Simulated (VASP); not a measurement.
# AlN in VASP: notebook

Aim: see how the results for AlN move with the level of theory and the settings. Levels: PBEsol, HSE06. Tasks: single point.

Everything below comes from runs of VASP 6.6.1. Logs are shortened: lines on timing, memory, paths and dates and some standing lists are left out, and cuts for length are marked.

## (1) The cell of the first run

The cell holds a slab with vacuum, 2 atoms: a = 3.176 Å, b = 3.176 Å, c = 15.000 Å, α = 90.00°, β = 90.00°, γ = 120.00°.

## (2) Single point, PBEsol

Contents of INCAR:

```
SYSTEM = AlN
PREC = Accurate
ENCUT = 520
EDIFF = 1E-6
ISMEAR = -1
SIGMA = 0.05
LREAL = .FALSE.
LASPH = .TRUE.
NELM = 120
ALGO = Normal
ISIF = 2
LWAVE = .FALSE.
LCHARG = .FALSE.
GGA = PS
NBANDS = 11
GGA_COMPAT = .FALSE.
NELMDL = -8
```

Contents of KPOINTS:

```
regular mesh
0
G
  9 9 1
  0 0 0
```

Contents of POSCAR:

```
AlN
1.0
    3.1759862552      0.0000000000      0.0000000000
   -1.5879931276      2.7504847790      0.0000000000
    0.0000000000      0.0000000000     15.0000000000
Al N
1 1
Direct
    0.3333330000      0.6666670000      0.5000000000
    0.6666670000      0.3333330000      0.5000000000
```

Potentials or basis: VASP PAW PBE potentials, release 64 (Al, N).

The run is started by

```console
cat potpaw_PBE.64/Al/POTCAR potpaw_PBE.64/N/POTCAR > POTCAR
mpirun -np 1 vasp_std > vasp.out
```

OUTCAR:

```text
SYSTEM = AlN
   PREC = Accurate
   ENCUT = 520
   EDIFF = 1E-6
   ISMEAR = -1
   LREAL = .FALSE.
   LASPH = .TRUE.
   NELM = 120
   ISIF = 2
   GGA = PS
   NELMDL = -8

 ion  position               nearest neighbor table
   1  0.333  0.667  0.500-   2 1.83   2 1.83   2 1.83
   2  0.667  0.333  0.500-   1 1.83   1 1.83   1 1.83

  LATTYP: Found a hexagonal cell.
 ALAT       =     3.1759862552
 C/A-ratio  =     4.7229423539

  Lattice vectors:

 A1 = (   3.1759862552,   0.0000000000,   0.0000000000)
 A2 = (  -1.5879931276,   2.7504847790,   0.0000000000)
 A3 = (   0.0000000000,   0.0000000000,  15.0000000000)

Analysis of symmetry for initial positions (statically):
=====================================================================
 Subroutine PRICEL returns:
 Original cell was already a primitive cell.

 Routine SETGRP: Setting up the symmetry group for a
 hexagonal supercell.

 Subroutine GETGRP returns: Found 12 space group operations
 (whereof 12 operations were pure point group operations)
 out of a pool of 24 trial point group operations.

The static configuration has the point symmetry D_3h.

Analysis of symmetry for dynamics (positions and initial velocities):
=====================================================================
 Subroutine PRICEL returns:
 Original cell was already a primitive cell.

 Routine SETGRP: Setting up the symmetry group for a
 hexagonal supercell.

 Subroutine GETGRP returns: Found 12 space group operations
 (whereof 12 operations were pure point group operations)
 out of a pool of 24 trial point group operations.

The dynamic configuration has the point symmetry D_3h.

 Subroutine INISYM returns: Found 12 space group operations
 (whereof 12 operations are pure point group operations),
 and found     1 'primitive' translations

----------------------------------------------------------------------------------------

                                     Primitive cell

  volume of cell :     131.0325

  direct lattice vectors                    reciprocal lattice vectors
     3.175986255  0.000000000  0.000000000     0.314862824  0.181786136  0.000000000
    -1.587993128  2.750484779  0.000000000     0.000000000  0.363572272  0.000000000
     0.000000000  0.000000000 15.000000000     0.000000000  0.000000000  0.066666667

  length of vectors
     3.175986255  3.175986255 15.000000000     0.363572272  0.363572272  0.066666667

  position of ions in fractional coordinates (direct lattice)
     0.333333000  0.666667000  0.500000000
     0.666667000  0.333333000  0.500000000

  ion indices of the primitive-cell ions
   primitive index   ion index
                 1           1
                 2           2

----------------------------------------------------------------------------------------

 KPOINTS: regular mesh

Automatic generation of k-mesh.
 Grid dimensions read from file:
 generate k-points for:    9    9    1

 Generating k-lattice:

  Cartesian coordinates                     Fractional coordinates (reciprocal lattice)
     0.034984758  0.020198460  0.000000000     0.111111111  0.000000000  0.000000000
     0.000000000  0.040396919  0.000000000     0.000000000  0.111111111  0.000000000
     0.000000000  0.000000000  0.066666667     0.000000000  0.000000000  1.000000000

  Length of vectors
     0.040396919  0.040396919  0.066666667

  Shift w.r.t. Gamma in fractional coordinates (k-lattice)
     0.000000000  0.000000000  0.000000000

 Subroutine IBZKPT returns following result:
 ===========================================

 Found     12 irreducible k-points:

 Following reciprocal coordinates:
            Coordinates               Weight
  0.000000  0.000000  0.000000      1.000000
  0.111111  0.000000  0.000000      6.000000
  0.222222  0.000000  0.000000      6.000000
  0.333333  0.000000  0.000000      6.000000
  0.444444  0.000000  0.000000      6.000000
  0.111111  0.111111  0.000000      6.000000
  0.222222  0.111111  0.000000     12.000000
  0.333333  0.111111  0.000000     12.000000
  0.444444  0.111111  0.000000      6.000000
  0.222222  0.222222  0.000000      6.000000
  0.333333  0.222222  0.000000     12.000000
  0.333333  0.333333  0.000000      2.000000
   k-points           NKPTS =     12   k-points in BZ     NKDIM =     12   number of bands    NBANDS=     11
   number of dos      NEDOS =    301   number of ions     NIONS =      2
   total plane-waves  NPLWV =  64512
   dimension x,y,z NGX =    24 NGY =   24 NGZ =  112
   dimension x,y,z NGXF=    48 NGYF=   48 NGZF=  224
   ions per type =               1   1
   NGX,Y,Z   is equivalent  to a cutoff of  12.56, 12.56, 12.41 a.u.
   NGXF,Y,Z  is equivalent  to a cutoff of  25.13, 25.13, 24.83 a.u.
 SYSTEM =  AlN
   PREC   = accura    normal or accurate (medium, high low for compatibility)
   ISTART =      0    job   : 0-new  1-cont  2-samecut
   ICHARG =      2    charge: 1-file 2-atom 10-const
   ISPIN  =      1    spin polarized calculation?
   LNONCOLLINEAR =      F non collinear calculations
   LSORBIT =      F    spin-orbit coupling
   LASPH  =      T    aspherical Exc in radial PAW
   ENCUT  =  520.0 eV  38.22 Ry    6.18 a.u.   5.91  5.91 27.89*2*pi/ulx,y,z
   NELM   =    120;   NELMIN=  2; NELMDL= -8     # of ELM steps
   EDIFF  = 0.1E-05   stopping-criterion for ELM
   LREAL  =      F    real-space projection
   EDIFFG = 0.1E-04   stopping-criterion for IOM
   NSW    =      0    number of steps for IOM
   IBRION =     -1    ionic relax: 0-MD 1-quasi-New 2-CG
   NFREE  =      0    steps in history (QN), initial steepest desc. (CG)
   ISIF   =      2    stress and relaxation
   ISYM   =      2    0-nonsym 1-usesym 2-fastsym
   POTIM  = 0.5000    time-step for ionic-motion
   TEBEG  =    0.0;   TEEND  =   0.0 temperature during run
   PSTRESS=    0.0 pullay stress
   NELECT =       8.0000    total number of electrons
   NUPDOWN=      -1.0000    fix difference up-down
   EMIN   =  10.00;   EMAX   =-10.00  energy-range for DOS
   EFERMI =   0.00;   METHOD = LEGACY
   ISMEAR =    -1;   SIGMA  =   0.05  broadening in eV -4-tet -1-fermi 0-gaus
   EFERMI_NEDOS =   21; number of points for ismear=-14 and -15
   IALGO  =     38    algorithm
   IMIX   =      4    mixing-type and parameters
     AMIX     =   0.40;   BMIX     =  1.00
     AMIX_MAG =   1.60;   BMIX_MAG =  1.00
  volume/ion in A,a.u.               =      65.52       442.13
  Fermi-wavevector in a.u.,A,eV,Ry     =   0.644632  1.218178  5.653905  0.415550
  Thomas-Fermi vector in A             =   1.712024
   LORBIT       =      0    0 simple, 1 ext, 2 COOP (PROOUT), +10 PAW based schemes
   GGA     = PS    functional components
   LHFCALC =     F    Hartree Fock is set to
   AEXX    =    0.0000 exact exchange contribution
   IVDW    =     0    specifies the selected vdW correction
   LEPSILON=     F    determine dielectric tensor
   LRPA    =     F    only Hartree local field effects (RPA)
 non-spin polarized calculation
  energy-cutoff  :      520.00
  volume of cell :      131.03
 maximum number of plane-waves:      3548
 NGX is ok and might be reduce to    24
   NGX = 11   NGY = 11   NGZ = 55

 number of electron       8.0000001 magnetization

 Free energy of the ion-electron system (eV)
  ---------------------------------------------------
  ext. energy  EPLUGINS =         0.00000000
  ---------------------------------------------------
  free energy    TOTEN  =       -14.41314342 eV

  energy without entropy =      -14.41314342  energy(sigma->0) =      -14.41314342

 E-fermi :  -2.4809     XC(G=0):  -2.7466

 val. band max:       -3.5542363834   @ k =   0.3333   0.3333   0.0000
 cond. band min:      -0.7700070484   @ k =   0.0000   0.0000   0.0000
 fundamental gap:      2.7842293350
 Fermi energy:        -2.4809169546

 k-point     1 :       0.0000    0.0000    0.0000
  band No.  band energies     occupation
      1     -17.0660      2.00000
      2      -5.7414      2.00000
      3      -4.3131      2.00000
      4      -4.3131      2.00000
      5      -0.7700      0.00000
      6       1.5019      0.00000
      7       1.8526      0.00000
      8       3.2776      0.00000
      9       3.5945      0.00000
     10       5.9323      0.00000
     11       6.3051      0.00000

 k-point     2 :       0.1111    0.0000    0.0000
  band No.  band energies     occupation
      1     -16.9407      2.00000
      2      -5.5787      2.00000
      3      -4.9609      2.00000
      4      -4.4105      2.00000
      5      -0.3074      0.00000
      6       1.6706      0.00000
      7       2.1295      0.00000
      8       3.5973      0.00000
      9       3.7046      0.00000
     10       6.1471      0.00000
     11       6.3305      0.00000

 k-point     3 :       0.2222    0.0000    0.0000
  band No.  band energies     occupation
      1     -16.5971      2.00000
      2      -6.2487      2.00000
      3      -5.1183      2.00000
      4      -4.6422      2.00000
      5       0.6127      0.00000
      6       2.0516      0.00000
      7       2.8922      0.00000
      8       3.9737      0.00000
      9       4.3361      0.00000
     10       5.6514      0.00000
     11       6.4495      0.00000

 k-point     4 :       0.3333    0.0000    0.0000
  band No.  band energies     occupation
      1     -16.1459      2.00000
      2      -7.4873      2.00000
      3      -4.8836      2.00000
      4      -4.4714      2.00000
      5       1.6028      0.00000
      6       2.0954      0.00000
      7       3.8868      0.00000
      8       4.5445      0.00000
      9       4.6011      0.00000
     10       6.0079      0.00000
     11       6.7938      0.00000

 k-point     5 :       0.4444    0.0000    0.0000
  band No.  band energies     occupation
      1     -15.8014      2.00000
      2      -8.2600      2.00000
      3      -5.0305      2.00000
      4      -3.9250      2.00000
      5       1.6618      0.00000
      6       2.1833      0.00000
      7       4.3985      0.00000
      8       5.6258      0.00000
      9       5.8058      0.00000
     10       6.7911      0.00000
     11       7.0865      0.00000

 k-point     6 :       0.1111    0.1111    0.0000
  band No.  band energies     occupation
      1     -16.7058      2.00000
      2      -5.8347      2.00000
      3      -5.2665      2.00000
      4      -4.6539      2.00000
      5       0.3694      0.00000
      6       1.9524      0.00000
      7       2.6548      0.00000
      8       3.8944      0.00000
      9       4.1790      0.00000
     10       5.9076      0.00000
     11       6.4165      0.00000

 k-point     7 :       0.2222    0.1111    0.0000
  band No.  band energies     occupation
      1     -16.3040      2.00000
      2      -6.9500      2.00000
      3      -5.0520      2.00000
      4      -4.7063      2.00000
      5       1.3745      0.00000
      6       2.2005      0.00000
      7       3.6261      0.00000
      8       4.3086      0.00000
      9       4.8345      0.00000
     10       5.4940      0.00000
     11       6.7257      0.00000

 k-point     8 :       0.3333    0.1111    0.0000
  band No.  band energies     occupation
      1     -15.8935      2.00000
      2      -7.8734      2.00000
      3      -5.3745      2.00000
      4      -4.0825      2.00000
      5       1.9562      0.00000
      6       2.3739      0.00000
      7       4.3826      0.00000
      8       5.2113      0.00000
      9       5.2220      0.00000
     10       6.6092      0.00000
     11       6.8022      0.00000

 k-point     9 :       0.4444    0.1111    0.0000
  band No.  band energies     occupation
      1     -15.7109      2.00000
      2      -8.2399      2.00000
      3      -5.4943      2.00000
      4      -3.7790      2.00000
      5       1.6964      0.00000
      6       2.7542      0.00000
      7       4.6542      0.00000
      8       5.7979      0.00000
      9       6.4149      0.00000
     10       7.0428      0.00000
     11       7.5930      0.00000

 k-point    10 :       0.2222    0.2222    0.0000
  band No.  band energies     occupation
      1     -15.9326      2.00000
      2      -7.5236      2.00000
      3      -5.7932      2.00000
      4      -4.1498      2.00000
      5       2.1589      0.00000
      6       2.5206      0.00000
      7       4.7884      0.00000
      8       4.9668      0.00000
      9       5.1255      0.00000
     10       6.3324      0.00000
     11       6.5243      0.00000

 k-point    11 :       0.3333    0.2222    0.0000
  band No.  band energies     occupation
      1     -15.6615      2.00000
      2      -7.8353      2.00000
      3      -6.3435      2.00000
      4      -3.7094      2.00000
      5       2.0336      0.00000
      6       3.5839      0.00000
      7       4.8761      0.00000
      8       5.2282      0.00000
      9       6.4324      0.00000
     10       6.8387      0.00000
     11       7.3988      0.00000

 k-point    12 :       0.3333    0.3333    0.0000
  band No.  band energies     occupation
      1     -15.5675      2.00000
      2      -7.4294      2.00000
      3      -7.1320      2.00000
      4      -3.5542      2.00000
      5       2.2164      0.00000
      6       4.2253      0.00000
      7       4.5699      0.00000
      8       5.2727      0.00000
      9       6.9399      0.00000
     10       7.8954      0.00000
     11       8.2114      0.00000

------------------------ aborting loop because EDIFF is reached ----------------------------------------

  FORCE on cell =-STRESS in cart. coord.  units (eV):
  Direction    XX          YY          ZZ          XY          YZ          ZX
  --------------------------------------------------------------------------------------
  -------------------------------------------------------------------------------------
  Total       -2.0755691     -2.0755691     -0.0115263      0.0000000      0.0000000     -0.0000000
  in kB      -25.3786580    -25.3786580     -0.1409354      0.0000000      0.0000000     -0.0000000
  external PRESSURE =     -16.9660838 kB  Pullay stress =       0.0000000 kB

 VOLUME and BASIS-vectors are now :
 -----------------------------------------------------------------------------
  energy-cutoff  :      520.00
  volume of cell :      131.03
      direct lattice vectors                 reciprocal lattice vectors
     3.175986255  0.000000000  0.000000000     0.314862824  0.181786136  0.000000000
    -1.587993128  2.750484779  0.000000000     0.000000000  0.363572272  0.000000000
     0.000000000  0.000000000 15.000000000     0.000000000  0.000000000  0.066666667

 POSITION                                       TOTAL-FORCE (eV/Angst)
 -----------------------------------------------------------------------------------
     -0.00000      1.83366      7.50000        -0.000000      0.000000      0.000000
      1.58799      0.91683      7.50000         0.000000     -0.000000      0.000000
 -----------------------------------------------------------------------------------
    total drift:                               -0.001304      0.000753      0.000000

  FREE ENERGIE OF THE ION-ELECTRON SYSTEM (eV)
  ---------------------------------------------------
  free  energy   TOTEN  =       -14.4131434221 eV

  energy  without entropy=      -14.4131434221  energy(sigma->0) =      -14.41314342
```

Run time: 31 s. Hardware: 1 thread of Intel Xeon 8481C, shared host; peak memory 0.24 GiB.

Results:

- Free energy: -14.4131 eV
- Band gap on the k mesh: 2.78 eV (least direct gap 3.54 eV)

Levels at points of the mesh, in eV from the valence-band top:
```
           k point  band 1  band 2  band 3  band 4  band 5  band 6  band 7  band 8  band 9
(0.00, 0.00, 0.00)  -13.51   -2.19   -0.76   -0.76    2.78    5.06    5.41    6.83    7.15
```

Caveat: there is no dipole correction, which matters where the two faces differ; the PAW data sets were made with another functional, which shifts forces and pressure a little.

## (3) Single point, HSE06

Contents of POSCAR:

```
AlN
1.0
    3.1759860000      0.0000000000      0.0000000000
   -1.5879930000      2.7504850000      0.0000000000
    0.0000000000      0.0000000000     15.0000000000
Al N
1 1
Direct
    0.3333330000      0.6666670000      0.5000000000
    0.6666670000      0.3333330000      0.5000000000
```

Contents of INCAR.step1:

```
ALGO = Normal
EDIFF = 1E-5
ENCUT = 520
GGA = PE
GGA_COMPAT = F
ISIF = 2
ISMEAR = -1
LASPH = T
LCHARG = F
LREAL = F
LWAVE = T
NBANDS = 11
NELM = 120
NELMDL = -8
PREC = Accurate
SIGMA = 0.05
```

Contents of INCAR.step2:

```
ALGO = Normal
EDIFF = 1E-6
ENCUT = 520
GGA = PE
GGA_COMPAT = F
HFSCREEN = 0.2079
ISIF = 2
ISMEAR = -1
ISTART = 1
LASPH = T
LCHARG = F
LHFCALC = T
LREAL = F
LWAVE = F
NBANDS = 11
NELM = 120
PREC = Accurate
PRECFOCK = Normal
SIGMA = 0.05
```

Contents of KPOINTS:

```
k-points
0
Gamma
  6 6 1
```

Potentials or basis: VASP PAW PBE potentials, release 64 (Al, N).

The run is started by

```console
cat potpaw_PBE.64/Al/POTCAR potpaw_PBE.64/N/POTCAR > POTCAR
cp INCAR.step1 INCAR
mpirun -np 1 vasp_std > vasp.out
cp INCAR.step2 INCAR
mpirun -np 1 vasp_std > vasp.out
```

It took 3.4 min on 1 thread of Intel Xeon (Emerald Rapids), shared host; peak memory 0.34 GiB.

It converged, with:

* Free energy: -16.2725 eV
* Band gap on the k mesh: 3.87 eV (least direct gap 4.71 eV)

Levels at points of the mesh, in eV from the valence-band top:
```
           k point  band 1  band 2  band 3  band 4  band 5  band 6  band 7  band 8
(0.00, 0.00, 0.00)  -14.99   -2.32   -0.84   -0.84    3.87    5.75    5.81    7.54
(0.50, 0.00, 0.00)  -13.60   -5.21   -1.67   -0.30    6.38    7.18    9.36   10.36
```

Caveat: there is no dipole correction, which matters where the two faces differ; the PAW data sets were made with another functional, which shifts forces and pressure a little.
